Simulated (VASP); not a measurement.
A run of VASP 6.6.1 is set up as follows.

Contents of POSCAR:

```
Lu
1.0
   -1.9489072159      1.9489072159      1.9489072159
    1.9489072159     -1.9489072159      1.9489072159
    1.9489072159      1.9489072159     -1.9489072159
Lu
1
Direct
    0.0000000000      0.0000000000      0.0000000000
```

Contents of INCAR.step1:

```
SYSTEM = Lu
ALGO = Normal
EDIFF = 1E-4
ENCUT = 520
GGA = PE
ISMEAR = -1
LASPH = .True.
LCHARG = .False.
LREAL = .False.
LWAVE = .True.
NBANDS = 18
NELM = 100
PREC = Accurate
SIGMA = 0.1
```

The input INCAR.step2:

```
SYSTEM = Lu
ALGO = Normal
EDIFF = 1E-6
ENCUT = 520
ISIF = 2
ISMEAR = -1
ISTART = 1
LASPH = .True.
LCHARG = .False.
LMIXTAU = .True.
LREAL = .False.
LWAVE = .False.
METAGGA = R2SCAN
NBANDS = 18
NELM = 100
PREC = Accurate
SIGMA = 0.1
```

KPOINTS

```
k-points
0
Gamma
  19 19 19
  0 0 0
```

Potentials or basis: VASP PAW PBE potentials, release 64 (Lu).

Run with:

```sh
$ cat potpaw_PBE.64/Lu/POTCAR > POTCAR
$ cp INCAR.step1 INCAR
$ mpirun -np 1 vasp_std > vasp.out
$ cp INCAR.step2 INCAR
$ mpirun -np 1 vasp_std > vasp.out
```

Q: Estimate the band gap on the k mesh.

A: Zero (an odd number of electrons rules out a gap without spin polarisation).

Q: Predict the pressure.

A: 0.2 GPa.

Caveat: the PAW data sets were made with another functional, which shifts forces and pressure a little; spin-orbit coupling is left out, which moves the levels of the heavy elements.

Cost: the r2SCAN single point behind this took 17 min (wall time) on one MPI rank of Intel Xeon 8259CL. The host was shared with other jobs, which can slow a run.
